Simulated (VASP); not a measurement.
# MgO (Fm-3m) in VASP: single point with r2SCAN

Aim: the single point of MgO with r2SCAN.

Program: VASP 6.6.1. These are calculated values, not measurements. Logs are shortened: lines on timing, memory, paths and dates and some standing lists are left out, and cuts for length are marked.

**What was measured.**

From “Electronic structure of alkaline earth and post-transition metal oxides”, 2009, arxiv:0908.1581, for a bulk crystal of MgO: band gap 7.83 eV.

The results are compared with them further down.

## Step 1: The cell of the first run

It takes space group Fm-3m (No. 225, cubic). Conventional cell: a = 4.217 Å, b = 4.217 Å, c = 4.217 Å, α = 90.00°, β = 90.00°, γ = 90.00°. Within 2.8 Å of Mg (site symmetry m-3m) lie 6 O at 2.11 Å. Within 2.8 Å of O (site symmetry m-3m) lie 6 Mg at 2.11 Å.

## Step 2: Single point, r2SCAN

POSCAR reads:

```
MgO
1.0
    0.0000000000      2.1085000000      2.1085000000
    2.1085000000      0.0000000000      2.1085000000
    2.1085000000      2.1085000000      0.0000000000
Mg O
1 1
Direct
    0.0000000000      0.0000000000      0.0000000000
    0.5000000000      0.5000000000      0.5000000000
```

INCAR.step1 reads:

```
PREC = Accurate
ENCUT = 920
ISMEAR = -1
SIGMA = 0.01
LREAL = False
LASPH = True
NELM = 120
NBANDS = 15
GGA = PE
ALGO = Normal
EDIFF = 1E-5
LWAVE = True
LCHARG = False
GGA_COMPAT = False
```

INCAR.step2 reads:

```
PREC = Accurate
ENCUT = 920
EDIFF = 1E-6
ISMEAR = -1
SIGMA = 0.01
LREAL = False
LASPH = True
NELM = 120
ALGO = Normal
ISIF = 2
LWAVE = False
LCHARG = True
METAGGA = R2SCAN
LMIXTAU = True
LELF = True
LVHAR = True
NBANDS = 15
ISTART = 1
GGA_COMPAT = False
```

KPOINTS reads:

```
regular mesh
0
Gamma
  7 7 7
```

Potentials or basis: VASP PAW PBE potentials, release 64 (Mg_sv, O).

Run with:

```console
$ cat potpaw_PBE.64/Mg_sv/POTCAR potpaw_PBE.64/O/POTCAR > POTCAR
$ cp INCAR.step1 INCAR
$ mpirun -np 1 vasp_std > vasp.out
$ cp INCAR.step2 INCAR
$ mpirun -np 1 vasp_std > vasp.out
```

OUTCAR:

```text
PREC = Accurate
   ENCUT = 920
   EDIFF = 1E-6
   ISMEAR = -1
   LREAL = False
   LASPH = True
   NELM = 120
   ISIF = 2
   METAGGA = R2SCAN
   ISTART = 1

 ion  position               nearest neighbor table
   1  0.000  0.000  0.000-   2 2.11   2 2.11   2 2.11   2 2.11   2 2.11   2 2.11
   2  0.500  0.500  0.500-   1 2.11   1 2.11   1 2.11   1 2.11   1 2.11   1 2.11

  LATTYP: Found a face centered cubic cell.
 ALAT       =     4.2170000000

  Lattice vectors:

 A1 = (   0.0000000000,   2.1085000000,   2.1085000000)
 A2 = (   2.1085000000,   0.0000000000,   2.1085000000)
 A3 = (   2.1085000000,   2.1085000000,   0.0000000000)

Analysis of symmetry for initial positions (statically):
=====================================================================
 Subroutine PRICEL returns:
 Original cell was already a primitive cell.

 Routine SETGRP: Setting up the symmetry group for a
 face centered cubic supercell.

 Subroutine GETGRP returns: Found 48 space group operations
 (whereof 48 operations were pure point group operations)
 out of a pool of 48 trial point group operations.

The static configuration has the point symmetry O_h .

Analysis of symmetry for dynamics (positions and initial velocities):
=====================================================================
 Subroutine PRICEL returns:
 Original cell was already a primitive cell.

 Routine SETGRP: Setting up the symmetry group for a
 face centered cubic supercell.

 Subroutine GETGRP returns: Found 48 space group operations
 (whereof 48 operations were pure point group operations)
 out of a pool of 48 trial point group operations.

The dynamic configuration has the point symmetry O_h .

 Subroutine INISYM returns: Found 48 space group operations
 (whereof 48 operations are pure point group operations),
 and found     1 'primitive' translations

----------------------------------------------------------------------------------------

                                     Primitive cell

  volume of cell :      18.7478

  direct lattice vectors                    reciprocal lattice vectors
     0.000000000  2.108500000  2.108500000    -0.237135404  0.237135404  0.237135404
     2.108500000  0.000000000  2.108500000     0.237135404 -0.237135404  0.237135404
     2.108500000  2.108500000  0.000000000     0.237135404  0.237135404 -0.237135404

  length of vectors
     2.981869296  2.981869296  2.981869296     0.410730569  0.410730569  0.410730569

  position of ions in fractional coordinates (direct lattice)
[... 84 lines left out ...]
   PSTRESS=    0.0 pullay stress
   NELECT =      16.0000    total number of electrons
   NUPDOWN=      -1.0000    fix difference up-down
   EMIN   =  10.00;   EMAX   =-10.00  energy-range for DOS
   EFERMI =   0.00;   METHOD = LEGACY
   ISMEAR =    -1;   SIGMA  =   0.01  broadening in eV -4-tet -1-fermi 0-gaus
   EFERMI_NEDOS =   21; number of points for ismear=-14 and -15
   IALGO  =     38    algorithm
   IMIX   =      4    mixing-type and parameters
     AMIX     =   0.40;   BMIX     =  1.00
     AMIX_MAG =   1.60;   BMIX_MAG =  1.00
  volume/ion in A,a.u.               =       9.37        63.26
  Fermi-wavevector in a.u.,A,eV,Ry     =   1.552856  2.934473 32.808574  2.411362
  Thomas-Fermi vector in A             =   2.657171
   LORBIT       =      0    0 simple, 1 ext, 2 COOP (PROOUT), +10 PAW based schemes
   METAGGA = R2SCAN    functional components
   LHFCALC =     F    Hartree Fock is set to
   AEXX    =    0.0000 exact exchange contribution
   IVDW    =     0    specifies the selected vdW correction
   LEPSILON=     F    determine dielectric tensor
   LRPA    =     F    only Hartree local field effects (RPA)
 non-spin polarized calculation
  energy-cutoff  :      920.00
  volume of cell :       18.75
 maximum number of plane-waves:      1243
 NGX is ok and might be reduce to    30

 number of electron      15.9999997 magnetization

 Free energy of the ion-electron system (eV)
  ---------------------------------------------------
  ext. energy  EPLUGINS =         0.00000000
  ---------------------------------------------------
  free energy    TOTEN  =       -16.15462393 eV

  energy without entropy =      -16.15462393  energy(sigma->0) =      -16.15462393

 E-fermi :   2.9107     XC(G=0): -12.0217

 val. band max:        2.4811229754   @ k =   0.0000   0.0000   0.0000
 cond. band min:       8.0912412843   @ k =   0.0000   0.0000   0.0000
 fundamental gap:      5.6101183089
 Fermi energy:         2.9107201507

 k-point     1 :       0.0000    0.0000    0.0000
  band No.  band energies     occupation
      1     -72.5039      2.00000
      2     -37.5905      2.00000
      3     -37.5905      2.00000
      4     -37.5905      2.00000
      5     -15.6884      2.00000
      6       2.4811      2.00000
      7       2.4811      2.00000
      8       2.4811      2.00000
      9       8.0912      0.00000
     10      19.3222      0.00000
     11      19.3222      0.00000
     12      19.3222      0.00000
     13      23.4176      0.00000
     14      25.2472      0.00000
[... 329 lines left out ...]
      2     -37.6418      2.00000
      3     -37.6396      2.00000
      4     -37.6148      2.00000
      5     -14.1733      2.00000
      6      -0.6424      2.00000
      7      -0.4354      2.00000
      8       1.0205      2.00000
      9      14.4155      0.00000
     10      15.5949      0.00000
     11      15.9133      0.00000
     12      19.8674      0.00000
     13      24.4423      0.00000
     14      26.7103      0.00000
     15      30.8654      0.00000

------------------------ aborting loop because EDIFF is reached ----------------------------------------

  FORCE on cell =-STRESS in cart. coord.  units (eV):
  Direction    XX          YY          ZZ          XY          YZ          ZX
  --------------------------------------------------------------------------------------
  -------------------------------------------------------------------------------------
  Total       -0.1145356     -0.1145356     -0.1145356      0.0000000      0.0000000      0.0000000
  in kB       -9.7881387     -9.7881387     -9.7881387      0.0000000      0.0000000      0.0000000
  external PRESSURE =      -9.7881387 kB  Pullay stress =       0.0000000 kB

 VOLUME and BASIS-vectors are now :
 -----------------------------------------------------------------------------
  energy-cutoff  :      920.00
  volume of cell :       18.75
      direct lattice vectors                 reciprocal lattice vectors
     0.000000000  2.108500000  2.108500000    -0.237135404  0.237135404  0.237135404
     2.108500000  0.000000000  2.108500000     0.237135404 -0.237135404  0.237135404
     2.108500000  2.108500000  0.000000000     0.237135404  0.237135404 -0.237135404

 POSITION                                       TOTAL-FORCE (eV/Angst)
 -----------------------------------------------------------------------------------
      0.00000      0.00000      0.00000        -0.000000     -0.000000     -0.000000
      2.10850      2.10850      2.10850         0.000000      0.000000      0.000000
 -----------------------------------------------------------------------------------
    total drift:                                0.000000      0.000000      0.000000

  FREE ENERGIE OF THE ION-ELECTRON SYSTEM (eV)
  ---------------------------------------------------
  free  energy   TOTEN  =       -16.1546239311 eV

  energy  without entropy=      -16.1546239311  energy(sigma->0) =      -16.15462393
```

OUTCAR.step1:

```text
PREC = Accurate
   ENCUT = 920
   ISMEAR = -1
   LREAL = False
   LASPH = True
[... 574 lines left out ...]
      0.00000      0.00000      0.00000         0.000000     -0.000000      0.000000
      2.10850      2.10850      2.10850        -0.000000      0.000000     -0.000000
 -----------------------------------------------------------------------------------
    total drift:                                0.000000      0.000000      0.000000

  FREE ENERGIE OF THE ION-ELECTRON SYSTEM (eV)
  ---------------------------------------------------
  free  energy   TOTEN  =       -11.8755891220 eV

  energy  without entropy=      -11.8755891220  energy(sigma->0) =      -11.87558912
```

OSZICAR.step1:

```text
N       E                     dE             d eps       ncg     rms          rms(c)
DAV:   1     0.165179262616E+03    0.16518E+03   -0.14110E+04   600   0.187E+03
DAV:   2    -0.707317132409E+01   -0.17225E+03   -0.16304E+03   712   0.455E+02
DAV:   3    -0.133451496445E+02   -0.62720E+01   -0.62358E+01   754   0.806E+01
DAV:   4    -0.134775150979E+02   -0.13237E+00   -0.13235E+00   677   0.113E+01
DAV:   5    -0.134804181025E+02   -0.29030E-02   -0.29030E-02   768   0.140E+00    0.862E+00
DAV:   6    -0.118991609850E+02    0.15813E+01   -0.26094E+00   656   0.148E+01    0.283E+00
DAV:   7    -0.118865361041E+02    0.12625E-01   -0.13618E-01   691   0.347E+00    0.173E+00
DAV:   8    -0.118765948276E+02    0.99413E-02   -0.38579E-02   726   0.226E+00    0.343E-01
DAV:   9    -0.118754008549E+02    0.11940E-02   -0.36892E-03   656   0.564E-01    0.100E-01
DAV:  10    -0.118755983567E+02   -0.19750E-03   -0.28869E-04   733   0.185E-01    0.476E-02
DAV:  11    -0.118755891220E+02    0.92347E-05   -0.25150E-05   719   0.499E-02
   1 F= -.11875589E+02 E0= -.11875589E+02  d E =0.000000E+00
```

Run time: 64 s. Hardware: 1 thread of Intel Xeon Platinum 8375C at 2.90GHz (Ice Lake), shared host; peak memory 0.17 GiB.

What came out:

```
Free energy            : -16.1546 eV
Pressure               : -1.0 GPa
Band gap on the k mesh : 5.61 eV
```

Caveat: the PAW data sets were made with another functional, which shifts forces and pressure a little.

## Step 3: Against experiment

Step 2. A measured gap of MgO is 7.83 eV (quoted in “Electronic structure of alkaline earth and post-transition metal oxides”, 2009, arxiv:0908.1581); the calculated 5.61 eV misses it by -2.22 eV. The value is that of r2SCAN, without temperature or zero-point motion.
